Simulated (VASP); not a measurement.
Input of a VASP 6.6.1 run:

The input INCAR:

```
SYSTEM = TiO2
ALGO     = Normal         ! electronic algorithm
EDIFF    = 1E-6           ! SCF threshold, eV
ENCUT    = 600            ! plane-wave cutoff, eV
GGA      = RP             ! functional
GGA_COMPAT= .FALSE.      
ISIF     = 2              ! what is computed and relaxed
ISMEAR   = 0              ! smearing method
LASPH    = .TRUE.         ! aspherical terms in the spheres
LCHARG   = .TRUE.         ! write CHGCAR
LELF     = .TRUE.         ! ELF
LREAL    = .FALSE.        ! projectors in reciprocal space
LVHAR    = .TRUE.       
LWAVE    = .FALSE.        ! write WAVECAR
NBANDS   = 33             ! bands
NELM     = 120            ! most SCF steps
PREC     = Accurate       ! precision mode
SIGMA    = 0.2            ! smearing width, eV
```

Contents of KPOINTS:

```
k-points
0
G
  3 3 5
  0 0 0
```

POSCAR

```
TiO2
1.0
    4.6860880472      0.0000000000      0.0000000000
    0.0000000000      4.6860880472      0.0000000000
    0.0000000000      0.0000000000      2.9811302505
Ti O
2 4
Direct
    0.0000000000      0.0000000000      0.0000000000
    0.5000000000      0.5000000000      0.5000000000
    0.3059105836      0.3059105836      0.0000000000
    0.1940894164      0.8059105836      0.5000000000
    0.6940894164      0.6940894164      0.0000000000
    0.8059105836      0.1940894164      0.5000000000
```

Potentials or basis: VASP PAW PBE potentials, release 64 (Ti_sv, O).

Run with:

```bash
$ cat potpaw_PBE.64/Ti_sv/POTCAR potpaw_PBE.64/O/POTCAR > POTCAR
$ mpirun -np 1 vasp_std > vasp.out
```

**Question.** Predict the band gap on the k mesh.

**Answer.** 1.85 eV.

**Question.** Predict the largest force.

**Answer.** 0.027 eV/Å.

**Question.** Predict the pressure.

**Answer.** 0.3 GPa.

Forces in eV/Å, atoms in the order of the input:
```
Ti   0.000  0.000  0.000
Ti   0.000  0.000  0.000
O   -0.019 -0.019  0.000
O    0.019 -0.019  0.000
O    0.019  0.019  0.000
O   -0.019  0.019  0.000
```

Caveat: the k points lie up to 0.45 Å⁻¹ apart; the PAW data sets were made with another functional, which shifts forces and pressure a little. A k mesh can miss the band edges.

The RPBE single point behind this (6 atoms in its input) took 37 s of wall time on one MPI rank of Intel Xeon (Emerald Rapids). The host was shared, so the time is rough.
